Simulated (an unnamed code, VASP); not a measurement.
## C: VASP beside the unnamed code

The input INCAR:

```
SYSTEM = C
PREC = Accurate
ENCUT = 1300
EDIFF = 1E-6
ISMEAR = 0
SIGMA = 0.05
LREAL = .FALSE.
LASPH = .TRUE.
NELM = 120
ALGO = Normal
ISIF = 2
LWAVE = .FALSE.
LCHARG = .TRUE.
GGA = CA
LELF = .TRUE.
LVHAR = .TRUE.
NBANDS = 26
GGA_COMPAT = .FALSE.
```

The input KPOINTS:

```
Automatic mesh
0
G
  12 12 4
  0 0 0
```

Contents of POSCAR:

```
C
1.0
    2.4314921993      0.0000000000      0.0000000000
   -1.2157460996      2.1057340137      0.0000000000
    0.0000000000      0.0000000000      8.5978723127
C
8
Direct
    0.0000000000      0.0000000000      0.0900147857
    0.0000000000      0.0000000000      0.5900147857
    0.0000000000      0.0000000000      0.4099852143
    0.0000000000      0.0000000000      0.9099852143
    0.3333333333      0.6666666667      0.1578160184
    0.6666666667      0.3333333333      0.6578160184
    0.3333333333      0.6666666667      0.3421839816
    0.6666666667      0.3333333333      0.8421839816
```

Input for the unnamed code:

```yaml
crystal:
  lattice:
    - [2.4314921993, 0.0, 0.0]
    - [-1.2157460996, 2.1057340137, 0.0]
    - [0.0, 0.0, 8.5978723127]
  atoms:
    - { symbol: C, position: [0.0, 0.0, 0.0900147857] }
    - { symbol: C, position: [0.0, 0.0, 0.5900147857] }
    - { symbol: C, position: [0.0, 0.0, 0.4099852143] }
    - { symbol: C, position: [0.0, 0.0, 0.9099852143] }
    - { symbol: C, position: [0.3333333333, 0.6666666667, 0.1578160184] }
    - { symbol: C, position: [0.6666666667, 0.3333333333, 0.6578160184] }
    - { symbol: C, position: [0.3333333333, 0.6666666667, 0.3421839816] }
    - { symbol: C, position: [0.6666666667, 0.3333333333, 0.8421839816] }
basis:
  ecutwfc: 520.0
kpoints:
  mp_grid: { grid: [12, 12, 4] }
hamiltonian:
  xc: lda
  pseudopotentials: { kind: paw, paw: { folder: soft_1 } }
scf:
  occupations: { method: gaussian, width: 0.05 }
output:
  forces: true
  stress: true
  eigenvalues: true
```

Change from the starting cell: mode 21 frozen in at -0.024 Å, strain +e along z and -e/2 along x and y +0.0467.

Alike in both runs: task single point; functional LDA; k mesh 12 × 12 × 4; occupations gaussian, width 0.05 eV; no spin polarisation.

|  | VASP | unnamed code |
| --- | --- | --- |
| version | VASP 6.6.1 | unnamed code |
| potentials or method | VASP PAW LDA potentials, release 64 (C_h) | scalar-relativistic, plane waves, PAW |
| plane-wave cutoff (eV) | 1300 | 520 |
| valence electrons in the cell | 32 | 32 |

|  | VASP | unnamed code | unnamed code less VASP |
| --- | --- | --- | --- |
| gap on the k mesh at the Fermi level (eV) | 3.74 | 3.75 | +0.012 |
| least direct gap on the mesh (eV) | 3.95 | 3.95 | +0.003 |
| pressure (GPa) | 2.1 | 1.1 | -1.03 |
| traceless stress, the component that is largest in VASP (GPa) | -58.09 | -58.06 | +0.028 |
| rms of the force components (eV/Å) | 0.881 | 0.885 | +0.0042 |

The unnamed code warns that its potentials were made for another functional, while VASP's fit it. LDA's correlation is that of Perdew and Zunger in VASP and of Perdew and Wang (1992) in the unnamed code. Atom by atom the forces differ by 0.004 eV/Å (rms over components).

Run times:

|  | VASP | unnamed code |
| --- | --- | --- |
| wall time | not given | 4 s |
| run on | 1 core | 2 threads |
| processor | Intel Xeon Platinum 8259CL (Skylake/Cascade Lake) | Arm Neoverse N1 |
| launch command | `mpirun -np 1 vasp_std > vasp.out` | `dft run input.yaml --threads 2 --pin off --max-ram 4096MiB --backend cpu --events-out ev --progress --plain --runs-dir out` |

Each run was timed once on a host shared with other jobs, which can slow it. A run may also have computed things that aren't shown. The unnamed code was a development build. These times show the scale of the cost.
